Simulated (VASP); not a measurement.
Here is a VASP 6.6.1 calculation.

INCAR

```
PREC     = Accurate       # precision mode
ENCUT    = 500            # plane-wave cutoff, eV
EDIFF    = 1E-6           # SCF threshold, eV
ISMEAR   = -1             # smearing method
SIGMA    = 0.1            # smearing width, eV
LREAL    = F              # projectors in reciprocal space
LASPH    = T              # aspherical terms in the spheres
NELM     = 120            # most SCF steps
ALGO     = Normal         # electronic algorithm
ISIF     = 2              # what is computed and relaxed
LWAVE    = F              # write WAVECAR
LCHARG   = F              # write CHGCAR
GGA      = PS             # functional
NBANDS   = 10             # bands
GGA_COMPAT= F
```

The input KPOINTS:

```
Automatic mesh
0
Gamma
  7 7 7
```

The input POSCAR:

```
K
1.0
   -1.7484760762      1.7484760762      1.7484760762
    1.7484760762     -1.7484760762      1.7484760762
    1.7484760762      1.7484760762     -1.7484760762
K
1
Direct
    0.0000000000      0.0000000000      0.0000000000
```

Potentials or basis: VASP PAW PBE potentials, release 64 (K_sv).

The run is started by

```bash
$ cat potpaw_PBE.64/K_sv/POTCAR > POTCAR
$ mpirun -np 1 vasp_std > vasp.out
```

Q: What does it give for the pressure?

A: 30.3 GPa.

Q: Predict the band gap on the k mesh.

A: Zero (an odd number of electrons rules out a gap without spin polarisation).

Caveat: the k points lie up to 0.36 Å⁻¹ apart, too coarse for converged energies and pressures of a metal; the PAW data sets were made with another functional, which shifts forces and pressure a little.

Time and hardware: the PBEsol single point behind this took 4.1 s of wall time on one MPI rank of Intel Xeon (Emerald Rapids). The host was shared with other jobs.
